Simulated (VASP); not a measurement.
Wanted: the native input for a VASP 6.6.1 run.

```yaml
Task: single point
Functional: PBE
Dispersion: D3(BJ)
Potentials_or_basis: VASP PAW PBE potentials, release 64 (Zn, O)
Cutoff: 520 eV
k_mesh: 9 × 9 × 1
Occupations: gaussian, width 0.02 eV
Spin: no spin polarisation
Dipole_correction: yes
Further_INCAR_settings: ALGO = Normal; EDIFF = 1e-06; NBANDS = 16; NELMDL = -8
```

The structure of ZnO lies in POSCAR:

```
ZnO
1.0
    3.4030000000      0.0000000000      0.0000000000
   -1.7015000000      2.9470844491      0.0000000000
    0.0000000000      0.0000000000     28.0000000000
Zn O
1 1
Direct
    0.3333333333      0.6666666667      0.5101964286
    0.6666666667      0.3333333333      0.4898035714
```

One way to write it, as run:

INCAR

```
SYSTEM = ZnO
PREC = Accurate ; ENCUT = 520
EDIFF = 1E-6 ; ISMEAR = 0
SIGMA = 0.02 ; LREAL = .False.
LASPH = .True. ; NELM = 120
ALGO = Normal ; ISIF = 2
LWAVE = .False. ; LCHARG = .False.
LDIPOL = .True. ; IDIPOL = 3
DIPOL = 0.5 0.5 0.500 ; GGA = PE
IVDW = 12 ; NBANDS = 16
GGA_COMPAT = .False. ; NELMDL = -8
```

KPOINTS

```
regular mesh
0
Gamma
  9 9 1
  0 0 0
```

Potentials or basis: VASP PAW PBE potentials, release 64 (Zn, O).

The run is started by

```console
$ cat potpaw_PBE.64/Zn/POTCAR potpaw_PBE.64/O/POTCAR > POTCAR
$ mpirun -np 1 vasp_std > vasp.out
```

Results of the run:

* Largest force: 2.217 eV/Å
* Band gap on the k mesh: 1.35 eV
* Dispersion energy per atom: -0.075 eV

Run time: 110 s on 1 thread of Intel Xeon 8481C (shared host), peak memory 0.41 GiB.
